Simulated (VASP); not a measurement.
# In4P (Pm-3m) in VASP: notebook, part 2 of 2

VASP 6.6.1. Earlier steps stand in the parts before.

### 3 Relaxation of cell and atoms, PBE

This run uses another cell than the first one, of 30.93 Å³/atom.

INCAR

```
PREC     = Accurate       # precision mode
ENCUT    = 600            # plane-wave cutoff, eV
EDIFF    = 1E-6           # SCF threshold, eV
ISMEAR   = 0              # smearing method
SIGMA    = 0.1            # smearing width, eV
LREAL    = F              # projectors in reciprocal space
LASPH    = T              # aspherical terms in the spheres
NELM     = 60             # most SCF steps
ALGO     = Normal         # electronic algorithm
ISIF     = 3              # what is computed and relaxed
LWAVE    = F              # write WAVECAR
LCHARG   = F              # write CHGCAR
GGA      = PE             # functional
IBRION   = 2              # ionic algorithm
NSW      = 100            # ionic steps
EDIFFG   = -0.01          # ionic threshold
```

KPOINTS

```
regular mesh
0
Gamma
  8 8 8
```

POSCAR

```
In4P
1.0
    5.3675523893      0.0000000000      0.0000000000
    0.0000000000      5.3675523893      0.0000000000
    0.0000000000      0.0000000000      5.3675523893
In P
4 1
Direct
    0.5000000000      0.0000000000      0.0000000000
    0.0000000000      0.5000000000      0.0000000000
    0.0000000000      0.0000000000      0.5000000000
    0.5000000000      0.5000000000      0.5000000000
    0.0000000000      0.0000000000      0.0000000000
```

Potentials or basis: VASP PAW PBE potentials, release 64 (In_d, P).

Command:

```sh
$ cat potpaw_PBE.64/In_d/POTCAR potpaw_PBE.64/P/POTCAR > POTCAR
$ mpirun -np 1 vasp_std > vasp.out
```

OUTCAR:

```text
PREC = Accurate
   ENCUT = 600
   EDIFF = 1E-6
   ISMEAR = 0
   LREAL = F
   LASPH = T
   NELM = 60
   ISIF = 3
   GGA = PE
   IBRION = 2
   NSW = 100
   EDIFFG = -0.01

 ion  position               nearest neighbor table
   1  0.500  0.000  0.000-   5 2.68   5 2.68   4 3.80   2 3.80   3 3.80   4 3.80   2 3.80   4 3.80
                             4 3.80   2 3.80   3 3.80   3 3.80   3 3.80   2 3.80
   2  0.000  0.500  0.000-   5 2.68   5 2.68   4 3.80   1 3.80   3 3.80   4 3.80   1 3.80   3 3.80
                             3 3.80   3 3.80   1 3.80   4 3.80   4 3.80   1 3.80
   3  0.000  0.000  0.500-   5 2.68   5 2.68   4 3.80   1 3.80   1 3.80   2 3.80   2 3.80   2 3.80
                             4 3.80   2 3.80   1 3.80   4 3.80   1 3.80   4 3.80
   4  0.500  0.500  0.500-   1 3.80   2 3.80   3 3.80   1 3.80   2 3.80   1 3.80   3 3.80   1 3.80
                             2 3.80   3 3.80   2 3.80   3 3.80
   5  0.000  0.000  0.000-   1 2.68   2 2.68   3 2.68   3 2.68   2 2.68   1 2.68

  LATTYP: Found a simple cubic cell.
 ALAT       =     5.3675523893

  Lattice vectors:

 A1 = (   5.3675523893,   0.0000000000,   0.0000000000)
 A2 = (   0.0000000000,   5.3675523893,   0.0000000000)
 A3 = (   0.0000000000,   0.0000000000,   5.3675523893)

Analysis of symmetry for initial positions (statically):
=====================================================================
 Subroutine PRICEL returns:
 Original cell was already a primitive cell.

 Routine SETGRP: Setting up the symmetry group for a
 simple cubic supercell.

 Subroutine GETGRP returns: Found 48 space group operations
 (whereof 48 operations were pure point group operations)
 out of a pool of 48 trial point group operations.

The static configuration has the point symmetry O_h .

Analysis of symmetry for dynamics (positions and initial velocities):
=====================================================================
 Subroutine PRICEL returns:
 Original cell was already a primitive cell.
[... 142 lines left out ...]
   IVDW    =     0    specifies the selected vdW correction
   LEPSILON=     F    determine dielectric tensor
   LRPA    =     F    only Hartree local field effects (RPA)
 conjugate gradient relaxation of ions
 non-spin polarized calculation
 Gauss-broadening in eV      SIGMA  =   0.10
  energy-cutoff  :      600.00
  volume of cell :      154.64
 maximum number of plane-waves:      5232
 NGX is ok and might be reduce to    48

--------------------------------------- Ionic step        1  -------------------------------------------

 number of electron      57.0000037 magnetization

 Free energy of the ion-electron system (eV)
  ---------------------------------------------------
  ext. energy  EPLUGINS =         0.00000000
  ---------------------------------------------------
  free energy    TOTEN  =       -14.25192488 eV

  energy without entropy =      -14.24085195  energy(sigma->0) =      -14.24638842

------------------------ aborting loop because EDIFF is reached ----------------------------------------

  FORCE on cell =-STRESS in cart. coord.  units (eV):
  Direction    XX          YY          ZZ          XY          YZ          ZX
  --------------------------------------------------------------------------------------
  -------------------------------------------------------------------------------------
  Total       -1.4403455     -1.4403455     -1.4403455      0.0000000     -0.0000000     -0.0000000
  in kB      -14.9227340    -14.9227340    -14.9227340      0.0000000     -0.0000000     -0.0000000
  external PRESSURE =     -14.9227340 kB  Pullay stress =       0.0000000 kB
[... 65 lines left out ...]
--------------------------------------- Ionic step        3  -------------------------------------------

 number of electron      56.9999980 magnetization

 Free energy of the ion-electron system (eV)
  ---------------------------------------------------
  ext. energy  EPLUGINS =         0.00000000
  ---------------------------------------------------
  free energy    TOTEN  =       -14.28721433 eV

  energy without entropy =      -14.27659530  energy(sigma->0) =      -14.28190482

 E-fermi :   5.6693     XC(G=0):  -9.3279

 val. band max:        5.6683266147   @ k =   0.5000   0.2500   0.2500
 cond. band min:       5.6864959019   @ k =   0.3750   0.1250   0.0000
 fundamental gap:      0.0181692872
 Fermi energy:         5.6693047087

 k-point     1 :       0.0000    0.0000    0.0000
  band No.  band energies     occupation
      1      -9.5959      2.00000
      2      -9.1090      2.00000
      3      -9.1090      2.00000
      4      -9.1090      2.00000
      5      -9.0539      2.00000
      6      -9.0539      2.00000
[... 877 lines left out ...]
     33       7.9841      0.00000
     34       8.6949      0.00000

 [... further k-points ...]

------------------------ aborting loop because EDIFF is reached ----------------------------------------

  FORCE on cell =-STRESS in cart. coord.  units (eV):
  Direction    XX          YY          ZZ          XY          YZ          ZX
  --------------------------------------------------------------------------------------
  -------------------------------------------------------------------------------------
  Total       -0.0155008     -0.0155008     -0.0155008      0.0000000     -0.0000000      0.0000000
  in kB       -0.1684503     -0.1684503     -0.1684503      0.0000000     -0.0000000      0.0000000
  external PRESSURE =      -0.1684503 kB  Pullay stress =       0.0000000 kB
[... 20 lines left out ...]
  FREE ENERGIE OF THE ION-ELECTRON SYSTEM (eV)
  ---------------------------------------------------
  free  energy   TOTEN  =       -14.2872143308 eV

  energy  without entropy=      -14.2765953046  energy(sigma->0) =      -14.28190482

 reached required accuracy - stopping structural energy minimisation
```

Run time: 4.1 min. Hardware: 1 thread of Intel Xeon 6975P-C (Granite Rapids), shared host; peak memory 0.44 GiB.

Results:

- Free energy: -14.2872 eV
- Relaxed volume: 29.49 Å³/atom
- Relaxed cell: a = 5.283 Å, b = 5.283 Å, c = 5.283 Å, α = 90.00°, β = 90.00°, γ = 90.00°
- Space group after relaxing (to 0.1 Å): Pm-3m (No. 221)
- Energy gained by relaxing: 7.1 meV/atom
- Ionic steps: 3
- Pressure after relaxing: 0.0 GPa
- Band gap on the k mesh: zero (an odd number of electrons rules out a gap without spin polarisation)

Step by step:
```
step  energy change (eV)  largest force (eV/Å)  pressure (GPa)  volume (Å³)
   1              0.0000                0.0000           -1.49       154.64
   2             -0.0347                0.0000           -0.20       148.28
   3             -0.0353                0.0000           -0.02       147.43
```

Final structure:
```xyz
5
Lattice="5.2828 0.0000 0.0000 0.0000 5.2828 0.0000 0.0000 0.0000 5.2828" Properties=species:S:1:pos:R:3 pbc="T T T"
In    2.6414    0.0000    0.0000
In    0.0000    2.6414    0.0000
In    0.0000    0.0000    2.6414
In    2.6414    2.6414    2.6414
P     0.0000    0.0000    0.0000
```

Levels at points of the mesh, in eV from the Fermi level:
```
           k point  band 24  band 25  band 26  band 27  band 28  band 29  band 30  band 31  band 32  band 33
(0.00, 0.00, 0.00)    -4.48    -4.48    -3.51    -3.51    -1.08     0.45     0.45     0.45     2.94     2.94
(0.50, 0.00, 0.00)    -4.13    -4.06    -3.74    -3.31    -0.19    -0.19     1.19     1.87     2.53     2.53
(0.50, 0.50, 0.00)    -5.04    -3.84    -3.39    -0.13    -0.13     0.36     1.00     1.00     1.55     2.16
(0.50, 0.50, 0.50)    -6.09    -4.30    -2.51    -2.51    -2.51     1.96     1.96     1.96     3.44     3.44
```

Caveat: spin-orbit coupling is left out, which moves the levels of the heavy elements.

### 4 Single point, PBE

This run uses another cell than the first one, of 30.93 Å³/atom.

INCAR

```
SYSTEM = In4P
PREC = Accurate
ENCUT = 500
EDIFF = 1E-6
ISMEAR = 0
SIGMA = 0.1
LREAL = .FALSE.
LASPH = .TRUE.
NELM = 120
ALGO = Normal
ISIF = 2
LWAVE = .FALSE.
LCHARG = .FALSE.
GGA = PE
NBANDS = 36
GGA_COMPAT = .FALSE.
```

KPOINTS

```
regular mesh
0
G
  4 4 4
  0 0 0
```

POSCAR is that of step 3.

Command:

```sh
$ cat potpaw_PBE.64/In_d/POTCAR potpaw_PBE.64/P/POTCAR > POTCAR
$ mpirun -np 1 vasp_std > vasp.out
```

Wall time 46 s (1 thread of Intel Xeon 8481C, shared host); peak memory 0.24 GiB.

Results (log left out):

```yaml
Free_energy: -14.2930 eV
Pressure: 0.3 GPa
Band_gap_on_the_k_mesh: zero (an odd number of electrons rules out a gap without spin polarisation)
```

Levels at points of the mesh, in eV from the Fermi level:
```
           k point  band 26  band 27  band 28  band 29  band 30  band 31
(0.00, 0.00, 0.00)    -3.27    -3.27    -1.22     0.57     0.57     0.57
(0.50, 0.00, 0.00)    -3.49    -3.08    -0.04    -0.04     1.33     2.06
(0.50, 0.50, 0.00)    -3.15     0.03     0.03     0.44     1.23     1.23
(0.50, 0.50, 0.50)    -2.25    -2.25    -2.25     2.20     2.20     2.20
```

Caveat: spin-orbit coupling is left out, which moves the levels of the heavy elements.

### 5 The runs side by side

```csv
task,cell,k mesh,cutoff (eV),gap on the mesh (eV),pressure (GPa)
single point,"a = 5.280 Å, 5 atoms",8 × 8 × 8,520,none,0.0
relaxation of cell and atoms,"relaxed from a = 5.368 Å, 5 atoms",8 × 8 × 8,600,none,0.0
single point,"a = 5.368 Å, 5 atoms",4 × 4 × 4,500,none,0.3
```

Alike in all rows: level PBE; potentials or basis VASP PAW PBE potentials, release 64 (In_d, P); no spin polarisation; smearing gaussian 0.1 eV.

Caveats: spin-orbit coupling is left out, which moves the levels of the heavy elements.

Total energies depend on the potentials used, so only differences within one code and one set of settings carry meaning.

The gap in the log of VASP goes by the Fermi energy; the results here count the filled bands.